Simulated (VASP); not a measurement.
# CeO2 (Fm-3m) in VASP: further runs, part 2 of 2

VASP 6.6.1. Earlier steps stand in the parts before.

### Step 3. Vibrations by perturbation theory, PBEsol

This run uses another cell than the first one, of 13.11 Å³/atom.

The input, INCAR:

```
SYSTEM = CeO2
ALGO = Normal
EDIFF = 1E-8
ENCUT = 600
GGA = PS
GGA_COMPAT = .False.
IBRION = 8
ISIF = 2
ISMEAR = 0
LASPH = .True.
LCHARG = .False.
LEPSILON = .True.
LMAXMIX = 6
LREAL = .False.
LWAVE = .False.
NELM = 200
NSW = 1
PREC = Accurate
SIGMA = 0.01
```

The input, KPOINTS:

```
k-points
0
Gamma
  6 6 6
  0 0 0
```

The input, POSCAR:

```
CeO2
1.0
    0.0000000000      2.6990300098      2.6990300098
    2.6990300098      0.0000000000      2.6990300098
    2.6990300098      2.6990300098      0.0000000000
Ce O
1 2
Direct
    0.0000000000      0.0000000000      0.0000000000
    0.2500000000      0.2500000000      0.2500000000
    0.7500000000      0.7500000000      0.7500000000
```

Potentials or basis: VASP PAW PBE potentials, release 64 (Ce, O).

Started as:

```bash
$ cat potpaw_PBE.64/Ce/POTCAR potpaw_PBE.64/O/POTCAR > POTCAR
$ mpirun -np 1 vasp_std > vasp.out
```

OUTCAR:

```text
SYSTEM = CeO2
   EDIFF = 1E-8
   ENCUT = 600
   GGA = PS
   IBRION = 8
   ISIF = 2
   ISMEAR = 0
   LASPH = .True.
   LEPSILON = .True.
   LREAL = .False.
   NELM = 200
   NSW = 1
   PREC = Accurate

 ion  position               nearest neighbor table
   1  0.000  0.000  0.000-   3 2.34   3 2.34   2 2.34   3 2.34   2 2.34   2 2.34   3 2.34   2 2.34

   2  0.250  0.250  0.250-   1 2.34   1 2.34   1 2.34   1 2.34
   3  0.750  0.750  0.750-   1 2.34   1 2.34   1 2.34   1 2.34

  LATTYP: Found a face centered cubic cell.
 ALAT       =     5.3980600196

  Lattice vectors:

 A1 = (   0.0000000000,   2.6990300098,   2.6990300098)
 A2 = (   2.6990300098,   0.0000000000,   2.6990300098)
 A3 = (   2.6990300098,   2.6990300098,   0.0000000000)

Analysis of symmetry for initial positions (statically):
=====================================================================
 Subroutine PRICEL returns:
 Original cell was already a primitive cell.

 Routine SETGRP: Setting up the symmetry group for a
 face centered cubic supercell.

 Subroutine GETGRP returns: Found 48 space group operations
 (whereof 48 operations were pure point group operations)
 out of a pool of 48 trial point group operations.

The static configuration has the point symmetry O_h .

Analysis of symmetry for dynamics (positions and initial velocities):
=====================================================================
 Subroutine PRICEL returns:
 Original cell was already a primitive cell.

 Routine SETGRP: Setting up the symmetry group for a
 face centered cubic supercell.

 Subroutine GETGRP returns: Found 48 space group operations
 (whereof 48 operations were pure point group operations)
 out of a pool of 48 trial point group operations.

The dynamic configuration has the point symmetry O_h .

 Subroutine INISYM returns: Found 48 space group operations
 (whereof 48 operations are pure point group operations),
 and found     1 'primitive' translations

----------------------------------------------------------------------------------------

                                     Primitive cell

  volume of cell :      39.3236

  direct lattice vectors                    reciprocal lattice vectors
     0.000000000  2.699030010  2.699030010    -0.185251738  0.185251738  0.185251738
     2.699030010  0.000000000  2.699030010     0.185251738 -0.185251738  0.185251738
     2.699030010  2.699030010  0.000000000     0.185251738  0.185251738 -0.185251738
[... 504 lines left out ...]

 Free energy of the ion-electron system (eV)
  ---------------------------------------------------
  ---------------------------------------------------
  free energy    TOTEN  =        -0.36712582 eV

  energy without entropy =       -0.36712582

------------------------ aborting loop because EDIFF is reached ----------------------------------------

 INTERNAL STRAIN TENSOR  FOR ION    2  DIRECTION 1   (eV/Angst):
 -----------------------------------------------------------------------------
    -0.00576  0.00000 -0.00000
     0.00000 -0.00441 -1.78440
    -0.00000 -1.78440 -0.00441

 MACROSCOPIC STATIC DIELECTRIC TENSOR (including local field effects in DFT)
 ------------------------------------------------------
           7.821451    -0.000000     0.000000
           0.000000     7.821451     0.000000
           0.000000     0.000000     7.821451
 ------------------------------------------------------

 PIEZOELECTRIC TENSOR (including local field effects)  for field in x, y, z        (e  Angst)
          XX          YY          ZZ          XY          YZ          ZX
  --------------------------------------------------------------------------------
  x     0.00000     0.00000     0.00000     0.00000     0.00000     0.00000
  y     0.00000     0.00000     0.00000     0.00000     0.00000     0.00000
  z     0.00000     0.00000     0.00000     0.00000     0.00000     0.00000

 PIEZOELECTRIC TENSOR (including local field effects)  for field in x, y, z        (C/m^2)
          XX          YY          ZZ          XY          YZ          ZX
  --------------------------------------------------------------------------------
  x     0.00000     0.00000     0.00000     0.00000     0.00000     0.00000
  y     0.00000     0.00000     0.00000     0.00000     0.00000     0.00000
  z     0.00000     0.00000     0.00000     0.00000     0.00000     0.00000

 BORN EFFECTIVE CHARGES (including local field effects) (in |e|, cummulative output)
 ---------------------------------------------------------------------------------
 ion    1
    1     5.79021    -0.00000     0.00000
    2     0.00000     5.79021    -0.00000
    3    -0.00000     0.00000     5.79021
 ion    2
    1    -2.89510     0.00000    -0.00000
    2     0.00000    -2.89510    -0.00000
    3    -0.00000     0.00000    -2.89510
 ion    3
    1    -2.89510    -0.00000    -0.00000
    2    -0.00000    -2.89510    -0.00000
    3    -0.00000     0.00000    -2.89510

 INTERNAL STRAIN TENSOR FOR ION    3 for displacements in x,y,z  (eV/Angst):
          X           Y           Z          XY          YZ          ZX
  --------------------------------------------------------------------------------
  x     0.00000     0.00000     0.00000    -0.00000     1.78440    -0.00000
  y    -0.00000     0.00000    -0.00000     0.00000     0.00000     1.78440
  z    -0.00000    -0.00000     0.00000     1.78440     0.00000    -0.00000

 SECOND DERIVATIVES (NOT SYMMETRIZED)
 ------------------------------------
               1X          1Y          1Z          2X          2Y          2Z          3X          3Y          3Z
  1X    -7.581880    0.000000    0.000000    3.790940    0.000000    0.000000    3.790940    0.000000    0.000000
  1Y     0.000000   -7.581880    0.000000    0.000000    3.790940    0.000000    0.000000    3.790940    0.000000
  1Z     0.000000    0.000000   -7.581880    0.000000    0.000000    3.790940    0.000000    0.000000    3.790940
  2X     3.728556    0.000000    0.000000   -7.398869    0.000000    0.000000    3.670312    0.000000    0.000000
  2Y     0.000000    3.728556    0.000000    0.000000   -7.398869    0.000000    0.000000    3.670312    0.000000
  2Z     0.000000    0.000000    3.728556    0.000000    0.000000   -7.398869    0.000000    0.000000    3.670312
  3X     3.728556    0.000000    0.000000    3.670312    0.000000    0.000000   -7.398869    0.000000    0.000000
  3Y     0.000000    3.728556    0.000000    0.000000    3.670312    0.000000    0.000000   -7.398869    0.000000
  3Z     0.000000    0.000000    3.728556    0.000000    0.000000    3.670312    0.000000    0.000000   -7.398869

 Eigenvectors and eigenvalues of the dynamical matrix
 ----------------------------------------------------

   1 f  =   13.003147 THz    81.701184 2PiTHz  433.738308 cm-1    53.776672 meV
             X         Y         Z           dx          dy          dz
      0.000000  0.000000  0.000000    -0.000000   -0.000000    0.000000
      1.349515  1.349515  1.349515    -0.133090   -0.694469   -0.000000
      4.048545  4.048545  4.048545     0.133090    0.694469    0.000000
[... 43 lines left out ...]
   9 f/i=    0.027180 THz     0.170777 2PiTHz    0.906626 cm-1     0.112407 meV
             X         Y         Z           dx          dy          dz
      0.000000  0.000000  0.000000    -0.222249    0.739208   -0.464460
      1.349515  1.349515  1.349515    -0.075730    0.251882   -0.158263
      4.048545  4.048545  4.048545    -0.075730    0.251882   -0.158263

--------------------------------------------------------------------------------------------------------

 MACROSCOPIC STATIC DIELECTRIC TENSOR IONIC CONTRIBUTION
 ------------------------------------------------------
          20.459739     0.000000    -0.000000
           0.000000    20.459739     0.000000
          -0.000000     0.000000    20.459739
 ------------------------------------------------------

 ELASTIC MODULI CONTR FROM IONIC RELAXATION (kBar)
 Direction    XX          YY          ZZ          XY          YZ          ZX
 --------------------------------------------------------------------------------
 XX          -0.0000     -0.0000     -0.0000      0.0000     -0.0000      0.0000
 YY          -0.0000     -0.0000     -0.0000      0.0000     -0.0000     -0.0000
 ZZ          -0.0000     -0.0000     -0.0000     -0.0000     -0.0000      0.0000
 XY           0.0000      0.0000     -0.0000    -23.4399      0.0000      0.0000
 YZ          -0.0000     -0.0000     -0.0000      0.0000    -23.4399     -0.0000
 ZX           0.0000     -0.0000      0.0000      0.0000     -0.0000    -23.4399
 --------------------------------------------------------------------------------

 PIEZOELECTRIC TENSOR IONIC CONTR  for field in x, y, z        (C/m^2)
          XX          YY          ZZ          XY          YZ          ZX
  --------------------------------------------------------------------------------
  x     0.00000     0.00000     0.00000     0.00000     0.00000    -0.00000
  y    -0.00000    -0.00000    -0.00000     0.00000    -0.00000     0.00000
  z    -0.00000     0.00000    -0.00000    -0.00000    -0.00000    -0.00000
```

stdout:

```text
POSCAR found type information on POSCAR CeO
 POSCAR found :  2 types and       3 ions
 scaLAPACK will be used
 -----------------------------------------------------------------------------
|                                                                             |
|                                                                             |
[... 39 lines left out ...]
 first order change of Fermi-energy  -0.23783E-02
 force on displaced ion       1 direction 1 :  -7.582   0.000   0.000
 Born effective charge ion    1 direction 1 :   5.762   0.000   0.000
 Linear response progress:
 first order change of Fermi-energy   0.11590E-02
 force on displaced ion       2 direction 1 :  -7.399   0.000   0.000
 Born effective charge ion    2 direction 1 :  -2.880   0.000   0.000
 Born effective charges drift removed
 Linear response finished
```

Run time: 6.2 min. Hardware: 1 thread of Intel Xeon 6975P-C (Granite Rapids), shared host; peak memory 0.3 GiB.

What came out:

```yaml
Electronic_dielectric_tensor_diagonal: 7.82
Born_charges_mean_of_the_diagonal: Ce +5.79; O -2.90 e
Highest_phonon_frequency_at_Γ_LO-TO_splitting_left_out: 434 cm⁻¹
```

Phonon frequencies in cm⁻¹ (negative: imaginary):
```
              q point                       frequencies
(0.000, 0.000, 0.000)  -1 -1 -1 279 279 279 434 434 434
```

Electronic dielectric tensor:
```
7.82 0.00 0.00
0.00 7.82 0.00
0.00 0.00 7.82
```

Born effective charge tensors (e):
atom 1, Ce
```
5.79 0.00 0.00
0.00 5.79 0.00
0.00 0.00 5.79
```
atom 2, O
```
-2.90  0.00  0.00
 0.00 -2.90  0.00
 0.00  0.00 -2.90
```
atom 3, O
```
-2.90  0.00  0.00
 0.00 -2.90  0.00
 0.00  0.00 -2.90
```

Caveat: the PAW data sets were made with another functional, which shifts forces and pressure a little; spin-orbit coupling is left out, which moves the levels of the heavy elements; the run has no spin polarisation. Spin polarisation is off, so any magnetic state and its effect on volume and gap are missing.
